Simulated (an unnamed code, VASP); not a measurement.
## AgRu2S3 in VASP and in the unnamed code

```
Ag Ru S
1.0
     6.65753    0.00000    0.00000
    -3.32877    5.76559    0.00000
     0.00000    0.00000    2.89154
Ag Ru S
1 2 3
Direct
  0.00000 0.00000 0.00000
  0.33333 0.66667 0.00000
  0.66667 0.33333 0.00000
  0.50000 0.00000 0.50000
  0.50000 0.50000 0.50000
  0.00000 0.50000 0.50000
```

Change from the starting cell: species swapped into the YCo3B2 type (P6/mmm, No. 191).

Alike in both runs: task relaxation of cell and atoms; functional PBE; k mesh 6 × 6 × 14; occupations gaussian, width 0.1 eV; no spin polarisation.

|  | VASP | unnamed code |
| --- | --- | --- |
| version | VASP 6.6.1 | unnamed code |
| potentials or method | VASP PAW PBE potentials, release 64 (Ag, Ru_pv, S) | scalar-relativistic, plane waves, PAW |
| plane-wave cutoff (eV) | 600 | 420 |
| valence electrons in the cell | 57 | 69 |

VASP gave:

| Quantity | Value |
| --- | --- |
| gap on the k mesh at the Fermi level, each at its own relaxed structure (eV) | none |
| relaxed volume (Å³/atom) | 18.55 |
| relaxed length of the cell vector where the two differ most in proportion (Å) | 6.671 |

Q: Which values does the unnamed code return?

A: gap on the k mesh at the Fermi level, each at its own relaxed structure (eV): none; relaxed volume (Å³/atom): 18.57; relaxed length of the cell vector where the two differ most in proportion (Å): 6.675.

A gap of «none» marks a metal or a gap that the smearing closes. VASP's potentials hold 57 valence electrons a cell and the unnamed code's 69, so a difference there can come from the potentials and not from the codes.

Run times:

|  | VASP | unnamed code |
| --- | --- | --- |
| wall time | not given | 52 s |
| run on | 1 core | 1 thread |
| processor | Intel Xeon 6975P-C (Granite Rapids) | Intel Xeon at 2.8 GHz (Skylake/Cascade Lake) |
| launch command | `mpirun -np 1 vasp_std > vasp.out` | `dft run input.yaml --threads 1 --pin off --max-ram 2560MiB --backend cpu --events-out ev --progress --plain --runs-dir out` |

Each time is that of a single run on a shared host, so it is rough. The unnamed code's time covers its whole relaxation, of 4 steps. The unnamed code was a development build. These times show the scale of the cost.
